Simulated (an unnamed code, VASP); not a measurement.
## NaBe3: VASP beside the unnamed code

```xyz
8
Lattice="3.6967 0.0000 0.0000 0.0000 6.4260 0.0000 0.0000 0.0000 5.2423" Properties=species:S:1:pos:R:3 pbc="T T T"
Na    0.0000    0.0000    2.6214
Na    1.8483    3.2130    2.6208
Be    0.0000    1.0832   -0.0002
Be    0.0000    5.3429   -0.0002
Be    1.8483    4.2962    5.2425
Be    1.8483    2.1299    5.2425
Be    1.8483    0.0000    0.0023
Be    0.0000    3.2130    5.2399
```

Alike in both runs: functional PBE; k mesh 10 × 6 × 8; occupations gaussian, width 0.1 eV; no spin polarisation.

The unnamed code relaxed the structure, and its values are those at the end. VASP's run is a single point on that final structure, the one shown.

```csv
,VASP,unnamed code
version,VASP 6.6.1,unnamed code
potentials or method,"VASP PAW PBE potentials, release 64 (Na_pv, Be)","scalar-relativistic, plane waves, PAW"
plane-wave cutoff (eV),520,420
valence electrons in the cell,26,30
```

```tsv
	VASP	unnamed code	unnamed code less VASP
gap on the k mesh at the Fermi level (eV)	none	none	-
pressure (GPa)	0.0	0.0	-0.06
```

A gap of «none» marks a metal or a gap that the smearing closes. VASP's potentials hold 26 valence electrons a cell and the unnamed code's 30, so a difference there can come from the potentials and not from the codes.

Run times:

- unnamed code: 283 s of wall time on 1 thread of an Arm Neoverse N1, started by `dft run input.yaml --threads 1 --pin off --max-ram 2560MiB --backend cpu --events-out ev --progress --plain --runs-dir out`.

Each time is that of a single run on a host shared with other jobs, which can slow it. The unnamed code's time covers its whole relaxation, of 8 steps. The unnamed code was a development build. These times show the scale of the cost.
